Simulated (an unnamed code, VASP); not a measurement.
## Two plane-wave programs on HfN

```
Hf N
1.0
     0.00000    2.25900    2.25900
     2.25900    0.00000    2.25900
     2.25900    2.25900    0.00000
Hf N
1 1
Direct
  0.00000 0.00000 0.00000
  0.53130 0.50000 0.50000
```

Change from the starting cell: all N atoms moved -0.100 Å, as atom 2 towards its neighbour atom 2 (N) at 3.195 Å.

Alike in both runs: task single point; functional r2SCAN; k mesh 18 × 18 × 18; occupations gaussian, width 0.15 eV; no spin polarisation.

```csv
,VASP,unnamed code
version,VASP 6.6.1,unnamed code
potentials or method,"VASP PAW PBE potentials, release 64 (Hf_pv, N)","scalar-relativistic, plane waves, PAW"
plane-wave cutoff (eV),520,500
valence electrons in the cell,15,31
```

VASP gave:

```
gap on the k mesh at the Fermi level (eV)                     : none
pressure (GPa)                                                : 0.1
traceless stress, the component that is largest in VASP (GPa) : -1.26
rms of the force components (eV/Å)                            : 0.672
```

Estimate the unnamed code's values.

gap on the k mesh at the Fermi level (eV): none; pressure (GPa): 2.7; traceless stress, the component that is largest in VASP (GPa): -1.26; rms of the force components (eV/Å): 0.676.

VASP's potentials were made for PBE, not for r2SCAN. Atom by atom the forces differ by 0.004 eV/Å (rms over components). A gap of «none» marks a metal or a gap that the smearing closes. The functional is the same, so the differences come from potentials, cutoffs and numerics. VASP's potentials hold 15 valence electrons a cell and the unnamed code's 31, so a difference there can come from the potentials and not from the codes.

Spin-orbit coupling is off throughout.

Cost of the runs:

- unnamed code: 113 s of wall time on 1 thread of an Intel Xeon at 2.5 GHz (Skylake/Cascade Lake), started by `dft run input.yaml --threads 1 --pin off --max-ram 2560MiB --backend cpu --events-out ev --progress --plain --runs-dir out`.

Each time is that of a single run on a host shared with other jobs, which can slow it. A time includes anything else that the run computed. The unnamed code was a development build.
